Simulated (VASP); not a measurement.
# KTaO3 (P1) in VASP: single point with r2SCAN

Aim: the single point of KTaO3 with r2SCAN.

Everything below comes from runs of VASP 6.6.1. Logs are shortened: lines on timing, memory, paths and dates and some standing lists are left out, and cuts for length are marked.

## 1. The cell of the first run

The typed cell holds 5 atoms: a = 3.988 Å, b = 3.988 Å, c = 3.988 Å, α = 90.00°, β = 90.00°, γ = 90.00°.

## 2. Single point, r2SCAN (atom 3 (O) moved by (-0.225, -0.450) A along [1 1 0] and z)

The input, POSCAR:

```
KTaO3
1.0
    3.9883000000      0.0000000000      0.0000000000
    0.0000000000      3.9883000000      0.0000000000
    0.0000000000      0.0000000000      3.9883000000
K Ta O
1 1 3
Direct
    0.5000000000      0.5000000000      0.5000000000
    0.0000000000      0.0000000000      0.0000000000
    0.4601085611     -0.0398914389     -0.1128300278
    0.0000000000      0.5000000000      0.0000000000
    0.0000000000      0.0000000000      0.5000000000
```

The input, INCAR.step1:

```
  PREC = Accurate
  ENCUT = 520
  ISMEAR = 0
  SIGMA = 0.05
  LREAL = F
  LASPH = T
  NELM = 80
  NBANDS = 27
  GGA = PE
  ALGO = Normal
  EDIFF = 1E-4
  LWAVE = T
  LCHARG = F
```

The input, INCAR.step2:

```
  PREC = Accurate
  ENCUT = 520
  EDIFF = 1E-6
  ISMEAR = 0
  SIGMA = 0.05
  LREAL = F
  LASPH = T
  NELM = 80
  ALGO = Normal
  ISIF = 2
  LWAVE = F
  LCHARG = T
  METAGGA = R2SCAN
  LMIXTAU = T
  LELF = T
  LVHAR = T
  NBANDS = 27
  ISTART = 1
```

The input, KPOINTS:

```
regular mesh
0
Gamma
  6 6 6
```

Potentials or basis: VASP PAW PBE potentials, release 64 (K_sv, Ta_pv, O).

The run is started by

```sh
$ cat potpaw_PBE.64/K_sv/POTCAR potpaw_PBE.64/Ta_pv/POTCAR potpaw_PBE.64/O/POTCAR > POTCAR
$ cp INCAR.step1 INCAR
$ mpirun -np 1 vasp_std > vasp.out
$ cp INCAR.step2 INCAR
$ mpirun -np 1 vasp_std > vasp.out
```

OUTCAR:

```text
PREC = Accurate
   ENCUT = 520
   EDIFF = 1E-6
   ISMEAR = 0
   LREAL = F
   LASPH = T
   NELM = 80
   ISIF = 2
   METAGGA = R2SCAN
   ISTART = 1

 ion  position               nearest neighbor table
   1  0.500  0.500  0.500-   3 2.40   3 2.65   5 2.82   4 2.82   4 2.82   5 2.82   4 2.82   5 2.82
                             4 2.82   5 2.82   2 3.45   2 3.45   2 3.45   2 3.45   2 3.45   2 3.45
   2  0.000  0.000  0.000-   3 1.90   4 1.99   5 1.99   5 1.99   4 1.99   3 2.21   1 3.45   1 3.45
                             1 3.45   1 3.45   1 3.45   1 3.45   1 3.45   1 3.45
   3  0.460  0.960  0.887-   2 1.90   2 2.21   1 2.40   1 2.65
   4  0.000  0.500  0.000-   2 1.99   2 1.99   1 2.82   1 2.82   1 2.82   1 2.82
   5  0.000  0.000  0.500-   2 1.99   2 1.99   1 2.82   1 2.82   1 2.82   1 2.82

  LATTYP: Found a simple cubic cell.
 ALAT       =     3.9883000000

  Lattice vectors:

 A1 = (   3.9883000000,   0.0000000000,   0.0000000000)
 A2 = (   0.0000000000,   3.9883000000,   0.0000000000)
 A3 = (   0.0000000000,   0.0000000000,   3.9883000000)

Analysis of symmetry for initial positions (statically):
=====================================================================
 Subroutine PRICEL returns:
 Original cell was already a primitive cell.

 Routine SETGRP: Setting up the symmetry group for a
 simple cubic supercell.

 Subroutine GETGRP returns: Found  1 space group operations
 (whereof  1 operations were pure point group operations)
 out of a pool of 48 trial point group operations.

The static configuration has the point symmetry C_1 .

Analysis of symmetry for dynamics (positions and initial velocities):
=====================================================================
 Subroutine PRICEL returns:
 Original cell was already a primitive cell.

 Routine SETGRP: Setting up the symmetry group for a
 simple cubic supercell.

 Subroutine GETGRP returns: Found  1 space group operations
 (whereof  1 operations were pure point group operations)
 out of a pool of 48 trial point group operations.

The dynamic configuration has the point symmetry C_1 .

 Subroutine INISYM returns: Found  1 space group operations
 (whereof  1 operations are pure point group operations),
 and found     1 'primitive' translations

----------------------------------------------------------------------------------------

                                     Primitive cell

  volume of cell :      63.4400

  direct lattice vectors                    reciprocal lattice vectors
     3.988300000  0.000000000  0.000000000     0.250733395  0.000000000  0.000000000
     0.000000000  3.988300000  0.000000000     0.000000000  0.250733395  0.000000000
     0.000000000  0.000000000  3.988300000     0.000000000  0.000000000  0.250733395

  length of vectors
     3.988300000  3.988300000  3.988300000     0.250733395  0.250733395  0.250733395

  position of ions in fractional coordinates (direct lattice)
     0.500000000  0.500000000  0.500000000
     0.000000000  0.000000000  0.000000000
     0.460108561  0.960108561  0.887169972
     0.000000000  0.500000000  0.000000000
     0.000000000  0.000000000  0.500000000

  ion indices of the primitive-cell ions
   primitive index   ion index
                 1           1
                 2           2
                 3           3
                 4           4
                 5           5

----------------------------------------------------------------------------------------

 KPOINTS: regular mesh

Automatic generation of k-mesh.
 Grid dimensions read from file:
 generate k-points for:    6    6    6

 Generating k-lattice:

  Cartesian coordinates                     Fractional coordinates (reciprocal lattice)
     0.041788899  0.000000000  0.000000000     0.166666667  0.000000000  0.000000000
     0.000000000  0.041788899  0.000000000     0.000000000  0.166666667  0.000000000
     0.000000000  0.000000000  0.041788899     0.000000000  0.000000000  0.166666667

  Length of vectors
     0.041788899  0.041788899  0.041788899

  Shift w.r.t. Gamma in fractional coordinates (k-lattice)
     0.000000000  0.000000000  0.000000000

 Subroutine IBZKPT returns following result:
 ===========================================

 Found    112 irreducible k-points:

 Following reciprocal coordinates:
            Coordinates               Weight
  0.000000  0.000000  0.000000      1.000000
  0.166667  0.000000  0.000000      2.000000
  0.000000  0.166667  0.000000      2.000000
  0.000000  0.000000  0.166667      2.000000
  0.333333  0.000000  0.000000      2.000000
  0.000000  0.333333  0.000000      2.000000
[... 16 lines left out ...]
  0.000000 -0.333333  0.166667      2.000000
 -0.166667  0.000000  0.333333      2.000000
 [... further k-points ...]
   k-points           NKPTS =    112   k-points in BZ     NKDIM =    112   number of bands    NBANDS=     27
   number of dos      NEDOS =    301   number of ions     NIONS =      5
   total plane-waves  NPLWV =  27000
   dimension x,y,z NGX =    30 NGY =   30 NGZ =   30
   dimension x,y,z NGXF=    60 NGYF=   60 NGZF=   60
   ions per type =               1   1   3
   NGX,Y,Z   is equivalent  to a cutoff of  12.51, 12.51, 12.51 a.u.
   NGXF,Y,Z  is equivalent  to a cutoff of  25.01, 25.01, 25.01 a.u.
 SYSTEM =  unknown system
   PREC   = accura    normal or accurate (medium, high low for compatibility)
   ISTART =      1    job   : 0-new  1-cont  2-samecut
   ICHARG =      0    charge: 1-file 2-atom 10-const
   ISPIN  =      1    spin polarized calculation?
   LNONCOLLINEAR =      F non collinear calculations
   LSORBIT =      F    spin-orbit coupling
   LASPH  =      T    aspherical Exc in radial PAW
   ENCUT  =  520.0 eV  38.22 Ry    6.18 a.u.   7.42  7.42  7.42*2*pi/ulx,y,z
   NELM   =     80;   NELMIN=  2; NELMDL=  0     # of ELM steps
   EDIFF  = 0.1E-05   stopping-criterion for ELM
   LREAL  =      F    real-space projection
   EDIFFG = 0.1E-04   stopping-criterion for IOM
   NSW    =      0    number of steps for IOM
   IBRION =     -1    ionic relax: 0-MD 1-quasi-New 2-CG
   NFREE  =      0    steps in history (QN), initial steepest desc. (CG)
   ISIF   =      2    stress and relaxation
   ISYM   =      2    0-nonsym 1-usesym 2-fastsym
   POTIM  = 0.5000    time-step for ionic-motion
   TEBEG  =    0.0;   TEEND  =   0.0 temperature during run
   PSTRESS=    0.0 pullay stress
   NELECT =      38.0000    total number of electrons
   NUPDOWN=      -1.0000    fix difference up-down
   EMIN   =  10.00;   EMAX   =-10.00  energy-range for DOS
   EFERMI =   0.00;   METHOD = LEGACY
   ISMEAR =     0;   SIGMA  =   0.05  broadening in eV -4-tet -1-fermi 0-gaus
   EFERMI_NEDOS =   21; number of points for ismear=-14 and -15
   IALGO  =     38    algorithm
   IMIX   =      4    mixing-type and parameters
     AMIX     =   0.40;   BMIX     =  1.00
     AMIX_MAG =   1.60;   BMIX_MAG =  1.00
  volume/ion in A,a.u.               =      12.69        85.62
  Fermi-wavevector in a.u.,A,eV,Ry     =   1.380008  2.607837 25.911228  1.904422
  Thomas-Fermi vector in A             =   2.504925
   LORBIT       =      0    0 simple, 1 ext, 2 COOP (PROOUT), +10 PAW based schemes
   METAGGA = R2SCAN    functional components
   LHFCALC =     F    Hartree Fock is set to
   AEXX    =    0.0000 exact exchange contribution
   IVDW    =     0    specifies the selected vdW correction
   LEPSILON=     F    determine dielectric tensor
   LRPA    =     F    only Hartree local field effects (RPA)
 non-spin polarized calculation
 Gauss-broadening in eV      SIGMA  =   0.05
  energy-cutoff  :      520.00
  volume of cell :       63.44
 maximum number of plane-waves:      1743
 NGX is ok and might be reduce to    30

 number of electron      37.9999986 magnetization

 Free energy of the ion-electron system (eV)
  ---------------------------------------------------
  ext. energy  EPLUGINS =         0.00000000
  ---------------------------------------------------
  free energy    TOTEN  =       -86.35912938 eV

  energy without entropy =      -86.35912938  energy(sigma->0) =      -86.35912938

 E-fermi :   1.9046     XC(G=0): -11.5523

 val. band max:        1.6485731738   @ k =   0.5000   0.5000   0.5000
 cond. band min:       4.0658592963   @ k =   0.0000   0.0000   0.0000
 fundamental gap:      2.4172861225
 Fermi energy:         1.9046070851

 k-point     1 :       0.0000    0.0000    0.0000
  band No.  band energies     occupation
      1     -33.9106      2.00000
      2     -33.8480      2.00000
      3     -33.8320      2.00000
      4     -26.9044      2.00000
      5     -17.1150      2.00000
      6     -16.4776      2.00000
[... 19 lines left out ...]
     26      10.1292      0.00000
     27      10.4767      0.00000

 k-point     2 :       0.1667    0.0000    0.0000
  band No.  band energies     occupation
      1     -33.9311      2.00000
      2     -33.8473      2.00000
      3     -33.8313      2.00000
      4     -26.8973      2.00000
      5     -17.0672      2.00000
      6     -16.4581      2.00000
[... 19 lines left out ...]
     26      10.5630      0.00000
     27      10.9510      0.00000

 k-point     3 :       0.0000    0.1667    0.0000
  band No.  band energies     occupation
      1     -33.9100      2.00000
      2     -33.8733      2.00000
      3     -33.8312      2.00000
      4     -26.8964      2.00000
      5     -17.0451      2.00000
      6     -16.3258      2.00000
[... 594 lines left out ...]
      1     -33.9247      2.00000
      2     -33.9064      2.00000
      3     -33.8536      2.00000
      4     -26.8762      2.00000
      5     -16.8448      2.00000
      6     -16.0333      2.00000
[... 19 lines left out ...]
     26      11.4426      0.00000
     27      12.1722      0.00000

 k-point    24 :      -0.1667    0.0000    0.3333
  band No.  band energies     occupation
      1     -33.9339      2.00000
      2     -33.9012      2.00000
      3     -33.8445      2.00000
      4     -26.8785      2.00000
      5     -16.8833      2.00000
      6     -16.2150      2.00000
[... 19 lines left out ...]
     26      11.8201      0.00000
     27      12.2341      0.00000

 [... further k-points ...]

------------------------ aborting loop because EDIFF is reached ----------------------------------------

  FORCE on cell =-STRESS in cart. coord.  units (eV):
  Direction    XX          YY          ZZ          XY          YZ          ZX
  --------------------------------------------------------------------------------------
  -------------------------------------------------------------------------------------
  Total        0.4999967      1.6076028      1.0014413      0.1453897      0.1273776      0.7267291
  in kB       12.6274102     40.5999845     25.2913856      3.6718151      3.2169194     18.3535319
  external PRESSURE =      26.1729267 kB  Pullay stress =       0.0000000 kB

 VOLUME and BASIS-vectors are now :
 -----------------------------------------------------------------------------
  energy-cutoff  :      520.00
  volume of cell :       63.44
      direct lattice vectors                 reciprocal lattice vectors
     3.988300000  0.000000000  0.000000000     0.250733395  0.000000000  0.000000000
     0.000000000  3.988300000  0.000000000     0.000000000  0.250733395  0.000000000
     0.000000000  0.000000000  3.988300000     0.000000000  0.000000000  0.250733395

 POSITION                                       TOTAL-FORCE (eV/Angst)
 -----------------------------------------------------------------------------------
      1.99415      1.99415      1.99415        -0.063727     -0.399483     -0.496396
      0.00000      0.00000      0.00000         0.050629     -0.086629     -0.177368
      1.83505      3.82920      3.53830         1.763165      1.134601      2.794866
      0.00000      1.99415      0.00000        -0.759081     -0.799618      0.303418
      0.00000      0.00000      1.99415        -0.990986      0.151129     -2.424520
 -----------------------------------------------------------------------------------
    total drift:                                0.000203     -0.000240     -0.000503

  FREE ENERGIE OF THE ION-ELECTRON SYSTEM (eV)
  ---------------------------------------------------
  free  energy   TOTEN  =       -86.3591293775 eV

  energy  without entropy=      -86.3591293775  energy(sigma->0) =      -86.35912938
```

It took 15 min on 1 thread of Intel Xeon 8259CL, shared host; peak memory 0.31 GiB.

What came out:

| Item | Value |
| --- | --- |
| Free energy | -86.3591 eV |
| Pressure | 2.6 GPa |
| Largest force | 3.494 eV/Å |
| Band gap on the k mesh | 2.42 eV (least direct gap 3.25 eV) |

Forces in eV/Å, atoms in the order of the input:
```
K   -0.064 -0.399 -0.496
Ta   0.051 -0.087 -0.177
O    1.763  1.135  2.795
O   -0.759 -0.800  0.303
O   -0.991  0.151 -2.425
```

Levels at points of the mesh, in eV from the valence-band top:
| k point | band 16 | band 17 | band 18 | band 19 | band 20 | band 21 | band 22 | band 23 |
| --- | --- | --- | --- | --- | --- | --- | --- | --- |
| (0.00, 0.00, 0.00) | -1.37 | -1.13 | -0.96 | -0.83 | 2.42 | 2.73 | 4.21 | 6.40 |
| (0.50, 0.00, 0.00) | -2.23 | -1.24 | -1.08 | -1.06 | 2.53 | 3.96 | 4.64 | 6.88 |
| (0.00, 0.50, 0.00) | -2.19 | -1.51 | -1.26 | -1.10 | 4.02 | 5.23 | 5.42 | 7.08 |
| (0.00, 0.00, 0.50) | -2.08 | -1.90 | -1.15 | -0.66 | 2.86 | 5.28 | 5.94 | 7.04 |
| (0.50, 0.50, 0.00) | -1.84 | -1.61 | -1.44 | -0.32 | 4.20 | 5.25 | 6.24 | 7.56 |
| (0.00, 0.50, 0.50) | -1.96 | -1.35 | -0.84 | -0.23 | 5.31 | 6.02 | 6.61 | 7.45 |
| (0.50, 0.00, 0.50) | -1.96 | -1.73 | -1.68 | -0.04 | 4.66 | 5.30 | 5.68 | 7.74 |
| (0.50, 0.50, 0.50) | -3.69 | -0.40 | -0.19 | 0.00 | 5.61 | 6.26 | 6.72 | 8.49 |

Caveat: the cell differs from its parent crystal (atom 3 (O) moved by (-0.225, -0.450) A along [1 1 0] and z); the PAW data sets were made with another functional, which shifts forces and pressure a little; spin-orbit coupling is left out, which moves the levels of the heavy elements. A k mesh can miss the band edges.
